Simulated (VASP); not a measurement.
# Bi (C2/m) in VASP: further runs

Aim: see how the results for Bi move with the level of theory and the settings. Levels: r2SCAN0, r2SCAN. Tasks: single point.

All numbers are computed with VASP 6.6.1; they aren't measurements. Logs are shortened: lines on timing, memory, paths and dates and some standing lists are left out, and cuts for length are marked.

**1. The cell of the first run**

Symmetry: C2/m, No. 12, monoclinic system. The conventional cell has a = 6.977 Å, b = 6.265 Å, c = 3.359 Å, α = 90.00°, β = 112.04°, γ = 90.00°. Within 4.2 Å of Bi (site symmetry m) lie 9 Bi at 3.21 to 3.99 Å.

**2. Single point, r2SCAN0**

POSCAR

```
Bi
1.0
    3.4885980000     -3.1325780000      0.0000000000
    3.4885980000      3.1325780000      0.0000000000
   -1.2602350000      0.0000000000      3.1135500000
Bi
2
Direct
    0.7530610000      0.7530610000      0.8573820000
    0.2469390000      0.2469390000      0.1426180000
```

INCAR.step1

```
SYSTEM = Bi
PREC = Accurate ; ENCUT = 520
EDIFF = 1E-5 ; ISMEAR = -1
SIGMA = 0.05 ; LREAL = .FALSE.
LASPH = .TRUE. ; NELM = 100
ALGO = Normal ; ISIF = 2
LWAVE = .TRUE. ; GGA = PE
NBANDS = 22 ; KPAR = 2
```

INCAR.step2

```
SYSTEM = Bi
PREC = Accurate ; ENCUT = 520
EDIFF = 1E-6 ; ISMEAR = -1
SIGMA = 0.05 ; LREAL = .FALSE.
LASPH = .TRUE. ; NELM = 100
ALGO = Normal ; ISIF = 2
LWAVE = .FALSE. ; LCHARG = .TRUE.
METAGGA = R2SCAN ; LHFCALC = .TRUE.
AEXX = 0.25 ; LMIXTAU = .TRUE.
PRECFOCK = Normal ; LVHAR = .TRUE.
ISTART = 1 ; NBANDS = 22
KPAR = 2
```

KPOINTS

```
regular mesh
0
G
  4 4 5
  0 0 0
```

Potentials or basis: VASP PAW PBE potentials, release 64 (Bi_d).

Command:

```sh
$ cat potpaw_PBE.64/Bi_d/POTCAR > POTCAR
$ cp INCAR.step1 INCAR
$ mpirun -np 2 vasp_std > vasp.out
$ cp INCAR.step2 INCAR
$ mpirun -np 2 vasp_std > vasp.out
```

OUTCAR:

```text
SYSTEM = Bi
   PREC = Accurate
   ENCUT = 520
   EDIFF = 1E-6
   ISMEAR = -1
   LREAL = .FALSE.
   LASPH = .TRUE.
   NELM = 100
   ISIF = 2
   METAGGA = R2SCAN
   LHFCALC = .TRUE.
   AEXX = 0.25
   PRECFOCK = Normal
   ISTART = 1

 ion  position               nearest neighbor table
   1  0.753  0.753  0.857-   2 3.21   2 3.28   2 3.28   2 3.45
   2  0.247  0.247  0.143-   1 3.21   1 3.28   1 3.28   1 3.45

  LATTYP: Found a base centered monoclinic cell.
 ALAT       =     6.9771960000
 B/A-ratio  =     0.8979475423
 C/A-ratio  =     0.4814149259
 COS(beta)  =    -0.3751898342

  Lattice vectors:

 A1 = (   3.4885980000,  -3.1325780000,   0.0000000000)
 A2 = (   3.4885980000,   3.1325780000,   0.0000000000)
 A3 = (  -1.2602350000,   0.0000000000,   3.1135500000)

Analysis of symmetry for initial positions (statically):
=====================================================================
 Subroutine PRICEL returns:
 Original cell was already a primitive cell.

 Routine SETGRP: Setting up the symmetry group for a
 base centered monoclinic supercell.

 Subroutine GETGRP returns: Found  4 space group operations
 (whereof  4 operations were pure point group operations)
 out of a pool of  4 trial point group operations.

The static configuration has the point symmetry C_2h.

Analysis of symmetry for dynamics (positions and initial velocities):
=====================================================================
 Subroutine PRICEL returns:
 Original cell was already a primitive cell.

 Routine SETGRP: Setting up the symmetry group for a
 base centered monoclinic supercell.

 Subroutine GETGRP returns: Found  4 space group operations
 (whereof  4 operations were pure point group operations)
 out of a pool of  4 trial point group operations.

The dynamic configuration has the point symmetry C_2h.

 Subroutine INISYM returns: Found  4 space group operations
 (whereof  4 operations are pure point group operations),
 and found     1 'primitive' translations

----------------------------------------------------------------------------------------

                                     Primitive cell

  volume of cell :      68.0517

  direct lattice vectors                    reciprocal lattice vectors
     3.488598000 -3.132578000  0.000000000     0.143324052 -0.159612945  0.058011590
     3.488598000  3.132578000  0.000000000     0.143324052  0.159612945  0.058011590
    -1.260235000  0.000000000  3.113550000     0.000000000  0.000000000  0.321176792

  length of vectors
     4.688641694  4.688641694  3.358926295     0.222223807  0.222223807  0.321176792

  position of ions in fractional coordinates (direct lattice)
     0.753061000  0.753061000  0.857382000
     0.246939000  0.246939000  0.142618000

  ion indices of the primitive-cell ions
   primitive index   ion index
                 1           1
                 2           2

----------------------------------------------------------------------------------------

 KPOINTS: regular mesh

Automatic generation of k-mesh.
 Grid dimensions read from file:
 generate k-points for:    4    4    5

 Generating k-lattice:

  Cartesian coordinates                     Fractional coordinates (reciprocal lattice)
     0.035831013 -0.039903236  0.014502898     0.250000000  0.000000000  0.000000000
     0.035831013  0.039903236  0.014502898     0.000000000  0.250000000  0.000000000
     0.000000000  0.000000000  0.064235358     0.000000000  0.000000000  0.200000000

  Length of vectors
     0.055555952  0.055555952  0.064235358

  Shift w.r.t. Gamma in fractional coordinates (k-lattice)
     0.000000000  0.000000000  0.000000000

 Subroutine IBZKPT returns following result:
 ===========================================

 Found     27 irreducible k-points:

 Following reciprocal coordinates:
            Coordinates               Weight
  0.000000  0.000000  0.000000      1.000000
  0.250000  0.000000  0.000000      4.000000
  0.500000  0.000000  0.000000      2.000000
  0.250000  0.250000  0.000000      2.000000
  0.500000  0.250000  0.000000      4.000000
 -0.250000  0.250000  0.000000      2.000000
[... 16 lines left out ...]
  0.500000  0.250000  0.400000      4.000000
 -0.250000  0.250000  0.400000      4.000000
 [... further k-points ...]
   k-points           NKPTS =     27   k-points in BZ     NKDIM =     80   number of bands    NBANDS=     22
   number of dos      NEDOS =    301   number of ions     NIONS =      2
   total plane-waves  NPLWV =  36288
   dimension x,y,z NGX =    36 NGY =   36 NGZ =   28
   dimension x,y,z NGXF=    72 NGYF=   72 NGZF=   56
   ions per type =               2
   NGX,Y,Z   is equivalent  to a cutoff of  12.76, 12.76, 13.86 a.u.
   NGXF,Y,Z  is equivalent  to a cutoff of  25.53, 25.53, 27.72 a.u.
 SYSTEM =  Bi
   PREC   = accura    normal or accurate (medium, high low for compatibility)
   ISTART =      1    job   : 0-new  1-cont  2-samecut
   ICHARG =      0    charge: 1-file 2-atom 10-const
   ISPIN  =      1    spin polarized calculation?
   LNONCOLLINEAR =      F non collinear calculations
   LSORBIT =      F    spin-orbit coupling
   LASPH  =      T    aspherical Exc in radial PAW
   ENCUT  =  520.0 eV  38.22 Ry    6.18 a.u.   8.72  8.72  6.25*2*pi/ulx,y,z
   NELM   =    100;   NELMIN=  2; NELMDL=  0     # of ELM steps
   EDIFF  = 0.1E-05   stopping-criterion for ELM
   LREAL  =      F    real-space projection
   EDIFFG = 0.1E-04   stopping-criterion for IOM
   NSW    =      0    number of steps for IOM
   IBRION =     -1    ionic relax: 0-MD 1-quasi-New 2-CG
   NFREE  =      0    steps in history (QN), initial steepest desc. (CG)
   ISIF   =      2    stress and relaxation
   ISYM   =      3    0-nonsym 1-usesym 2-fastsym
   POTIM  = 0.5000    time-step for ionic-motion
   TEBEG  =    0.0;   TEEND  =   0.0 temperature during run
   PSTRESS=    0.0 pullay stress
   NELECT =      30.0000    total number of electrons
   NUPDOWN=      -1.0000    fix difference up-down
   EMIN   =  10.00;   EMAX   =-10.00  energy-range for DOS
   EFERMI =   0.00;   METHOD = LEGACY
   ISMEAR =    -1;   SIGMA  =   0.05  broadening in eV -4-tet -1-fermi 0-gaus
   EFERMI_NEDOS =   21; number of points for ismear=-14 and -15
   IALGO  =     38    algorithm
   IMIX   =      1    mixing-type and parameters
     AMIX     =   0.40;   BMIX     =  1.00
     AMIX_MAG =   1.60;   BMIX_MAG =  1.00
  volume/ion in A,a.u.               =      34.03       229.62
  Fermi-wavevector in a.u.,A,eV,Ry     =   1.245955  2.354514 21.121737  1.552404
  Thomas-Fermi vector in A             =   2.380154
   LORBIT       =      0    0 simple, 1 ext, 2 COOP (PROOUT), +10 PAW based schemes
   METAGGA = R2SCAN    functional components
   LHFCALC =     T    Hartree Fock is set to
   PRECFOCK=normal    Normal, Fast or Accurate (Low or Medium for compatibility)
   ENCUT4O =  -1.0   cutoff for four orbital integrals eV
   NKREDX  =     1    reduce k-point grid by
   NKREDY  =     1    reduce k-point grid by
   NKREDZ  =     1    reduce k-point grid by
   AEXX    =    0.2500 exact exchange contribution
   HFSCREEN=    0.0000 screening length (either q_TF or 0.3 A-1)
   HFSCREENC=   0.0000 screening length for correlation (either q_TF or 0.3 A-1)
   ENCUTFOCK=  -1.0 apply spherical cutoff to Coloumb kernel
   IVDW    =     0    specifies the selected vdW correction
   LEPSILON=     F    determine dielectric tensor
   LRPA    =     F    only Hartree local field effects (RPA)
 non-spin polarized calculation
  energy-cutoff  :      520.00
  volume of cell :       68.05
 maximum number of plane-waves:      1843
 NGX is ok and might be reduce to    36

 number of electron      30.0000001 magnetization

 Free energy of the ion-electron system (eV)
  ---------------------------------------------------
  ext. energy  EPLUGINS =         0.00000000
  ---------------------------------------------------
  free energy    TOTEN  =       -92.68237137 eV

  energy without entropy =      -92.68234462  energy(sigma->0) =      -92.68235799

 E-fermi :   6.6224     XC(G=0):  -8.2037

 val. band max:        6.2478694683   @ k =   0.0000   0.0000   0.2000
 cond. band min:       6.9983013195   @ k =  -0.2500  -0.2500   0.2000
 fundamental gap:      0.7504318512
 Fermi energy:         6.6224447481

 k-point     1 :       0.0000    0.0000    0.0000
  band No.  band energies     occupation
      1     -19.4137      2.00000
      2     -19.3909      2.00000
      3     -19.3553      2.00000
      4     -19.2915      2.00000
      5     -19.2117      2.00000
      6     -19.2007      2.00000
[... 14 lines left out ...]
     21      16.1278      0.00000
     22      16.6893      0.00000

 k-point     2 :       0.2500    0.0000    0.0000
  band No.  band energies     occupation
      1     -19.4089      2.00000
      2     -19.3752      2.00000
      3     -19.3518      2.00000
      4     -19.2631      2.00000
      5     -19.2151      2.00000
      6     -19.2008      2.00000
[... 14 lines left out ...]
     21      16.9834      0.00000
     22      17.9212      0.00000

 k-point     3 :       0.5000    0.0000    0.0000
  band No.  band energies     occupation
      1     -19.4116      2.00000
      2     -19.3794      2.00000
      3     -19.2913      2.00000
      4     -19.2494      2.00000
      5     -19.2156      2.00000
      6     -19.1815      2.00000
[... 14 lines left out ...]
     21      16.6412      0.00000
     22      17.0445      0.00000
[... 476 lines left out ...]
 k-point    23 :       0.5000    0.2500    0.4000
  band No.  band energies     occupation
      1     -19.3463      2.00000
      2     -19.3044      2.00000
      3     -19.2821      2.00000
      4     -19.2494      2.00000
      5     -19.2339      2.00000
      6     -19.2095      2.00000
[... 14 lines left out ...]
     21      17.0292      0.00000
     22      17.2941      0.00000

 k-point    24 :      -0.2500    0.2500    0.4000
  band No.  band energies     occupation
      1     -19.3478      2.00000
      2     -19.3286      2.00000
      3     -19.2963      2.00000
      4     -19.2695      2.00000
      5     -19.2120      2.00000
      6     -19.1765      2.00000
[... 14 lines left out ...]
     21      14.3786      0.00000
     22      14.7343      0.00000

 [... further k-points ...]

------------------------ aborting loop because EDIFF is reached ----------------------------------------

  FORCE on cell =-STRESS in cart. coord.  units (eV):
  Direction    XX          YY          ZZ          XY          YZ          ZX
  --------------------------------------------------------------------------------------
  -------------------------------------------------------------------------------------
  Total       -1.0975603     -1.5201457     -0.1934875      0.0000000      0.0000000     -0.0946810
  in kB      -25.8404651    -35.7896249     -4.5553831      0.0000000      0.0000000     -2.2291262
  external PRESSURE =     -22.0618244 kB  Pullay stress =       0.0000000 kB

 VOLUME and BASIS-vectors are now :
 -----------------------------------------------------------------------------
  energy-cutoff  :      520.00
  volume of cell :       68.05
      direct lattice vectors                 reciprocal lattice vectors
     3.488598000 -3.132578000  0.000000000     0.143324052 -0.159612945  0.058011590
     3.488598000  3.132578000  0.000000000     0.143324052  0.159612945  0.058011590
    -1.260235000  0.000000000  3.113550000     0.000000000  0.000000000  0.321176792

 POSITION                                       TOTAL-FORCE (eV/Angst)
 -----------------------------------------------------------------------------------
      4.17375      0.00000      2.66950         0.292950      0.000000      0.228032
      1.54321      0.00000      0.44405        -0.292950      0.000000     -0.228032
 -----------------------------------------------------------------------------------
    total drift:                               -0.000000     -0.000000     -0.000000

  FREE ENERGIE OF THE ION-ELECTRON SYSTEM (eV)
  ---------------------------------------------------
  free  energy   TOTEN  =       -92.6823713678 eV

  energy  without entropy=      -92.6823446158  energy(sigma->0) =      -92.68235799
```

Wall time 38 min (2 MPI ranks of Intel Xeon Platinum 8488C (Sapphire Rapids), shared host); peak memory 0.24 GiB.

What came out:

| Item | Value |
| --- | --- |
| Free energy | -92.6824 eV |
| Pressure | -2.2 GPa |
| Largest force | 0.371 eV/Å |
| Band gap on the k mesh | zero (bands 15 and 16 overlap by 6.09 eV) |

Forces in eV/Å, atoms in the order of the input:
```
Bi   0.293  0.000  0.228
Bi  -0.293  0.000 -0.228
```

Levels at points of the mesh, in eV from the Fermi level:
```csv
k point,band 12,band 13,band 14,band 15,band 16,band 17,band 18,band 19
"(0.00, 0.00, 0.00)",-10.62,-4.09,-3.78,3.63,3.92,4.70,5.10,5.28
"(0.50, 0.00, 0.00)",-13.44,-1.71,-1.29,-1.12,-1.10,4.33,5.65,8.89
"(0.50, 0.50, 0.00)",-12.86,-6.23,-6.22,3.96,4.81,6.33,6.74,10.37
```

Caveat: the k points lie up to 0.40 Å⁻¹ apart, too coarse for converged energies and pressures of a metal; the PAW data sets were made with another functional, which shifts forces and pressure a little; spin-orbit coupling is left out, which moves the levels of the heavy elements.

**3. Single point, r2SCAN**

This run uses another cell than the first one, of 35.39 Å³/atom.

POSCAR

```
Bi
1.0
    3.3517710306     -3.1664329304      0.3549640303
    3.3517710306      3.1664329304      0.3549640303
   -0.8940040980      0.0000000000      3.2399479388
Bi
2
Direct
    0.7734601166      0.7734601166      0.9275058057
    0.2265398834      0.2265398834      0.0724941943
```

INCAR.step1

```
SYSTEM = Bi
PREC = Accurate
ENCUT = 520
ISMEAR = -1
SIGMA = 0.05
LREAL = .False.
LASPH = .True.
NELM = 80
NBANDS = 22
GGA = PE
ALGO = Normal
EDIFF = 1E-4
LWAVE = .True.
LCHARG = .False.
```

INCAR.step2

```
SYSTEM = Bi
PREC = Accurate
ENCUT = 520
EDIFF = 1E-7
ISMEAR = -1
SIGMA = 0.05
LREAL = .False.
LASPH = .True.
NELM = 80
ALGO = Normal
ISIF = 2
LWAVE = .False.
LCHARG = .False.
METAGGA = R2SCAN
LMIXTAU = .True.
NBANDS = 22
ISTART = 1
```

KPOINTS

```
regular mesh
0
Gamma
  6 6 9
  0 0 0
```

Potentials or basis: VASP PAW PBE potentials, release 64 (Bi_d).

Command:

```sh
$ cat potpaw_PBE.64/Bi_d/POTCAR > POTCAR
$ cp INCAR.step1 INCAR
$ mpirun -np 1 vasp_std > vasp.out
$ cp INCAR.step2 INCAR
$ mpirun -np 1 vasp_std > vasp.out
```

Wall time 15 min (1 thread of Oxide Virtual Turin-like, shared host); peak memory 0.23 GiB.

The run converged. Its results:

```yaml
Free_energy: -116.8646 eV
Pressure: 0.0 GPa
Largest_force: 0.005 eV/Å
Band_gap_on_the_k_mesh: zero (bands 15 and 16 overlap by 6.84 eV)
```

Forces in eV/Å, atoms in the order of the input:
```
Bi  -0.005  0.000 -0.001
Bi   0.005  0.000  0.001
```

Levels at points of the mesh, in eV from the Fermi level:
| k point | band 12 | band 13 | band 14 | band 15 | band 16 | band 17 | band 18 | band 19 |
| --- | --- | --- | --- | --- | --- | --- | --- | --- |
| (0.00, 0.00, 0.00) | -9.44 | -3.30 | -2.88 | 2.37 | 2.85 | 3.24 | 4.86 | 5.12 |
| (0.50, 0.00, 0.00) | -11.46 | -1.96 | -1.27 | -0.30 | 0.15 | 3.48 | 5.11 | 7.98 |
| (0.50, 0.50, 0.00) | -11.51 | -5.07 | -4.78 | 4.33 | 4.33 | 5.15 | 5.77 | 9.26 |

Caveat: the PAW data sets were made with another functional, which shifts forces and pressure a little; spin-orbit coupling is left out, which moves the levels of the heavy elements.

The gap in the log of VASP goes by the Fermi energy; the results here count the filled bands.